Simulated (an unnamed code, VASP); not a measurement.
## Hf in VASP and in the unnamed code

```
CELL_PARAMETERS angstrom
3.11840 0.00000 0.00000
-1.55920 2.70061 0.00000
0.00000 0.00000 4.94755
ATOMIC_POSITIONS crystal
Hf 0.33333 0.66667 0.25000
Hf 0.66667 0.33333 0.75000
```

Alike in both runs: task single point; functional LDA; k mesh 12 × 12 × 7; occupations fermi-dirac, width 0.2 eV; no spin polarisation.

```csv
,VASP,unnamed code
version,VASP 6.6.1,unnamed code
potentials or method,"VASP PAW LDA potentials, release 64 (Hf_pv), cutoff 520 eV","plane waves (420 eV) with PAW, scalar-relativistic"
valence electrons in the cell,20,52
```

The unnamed code gave:

- pressure (GPa): 0.3
- traceless stress, the component that is largest in VASP (GPa): 0.54

**Question.** What did VASP give for the same quantities?

**Answer.** Pressure (GPa): 0.4; traceless stress, the component that is largest in VASP (GPa): 0.53.

LDA's correlation is that of Perdew and Zunger in VASP and of Perdew and Wang (1992) in the unnamed code. VASP's potentials hold 20 valence electrons a cell and the unnamed code's 52, so a difference there can come from the potentials and not from the codes.

Spin-orbit coupling is off throughout.

Time and hardware:

|  | VASP | unnamed code |
| --- | --- | --- |
| wall time | not given | 1.8 s |
| run on | 1 core | 2 threads |
| processor | AMD EPYC 7R13 | Arm Neoverse V2 |
| launch command | `mpirun -np 1 vasp_std > vasp.out` | `dft run input.yaml --threads 2 --pin off --max-ram 5120MiB --backend cpu --events-out ev --progress --plain --runs-dir out` |

Each run was timed once on a host shared with other jobs, which can slow it. A run may also have computed things that aren't shown. The unnamed code was a development build.
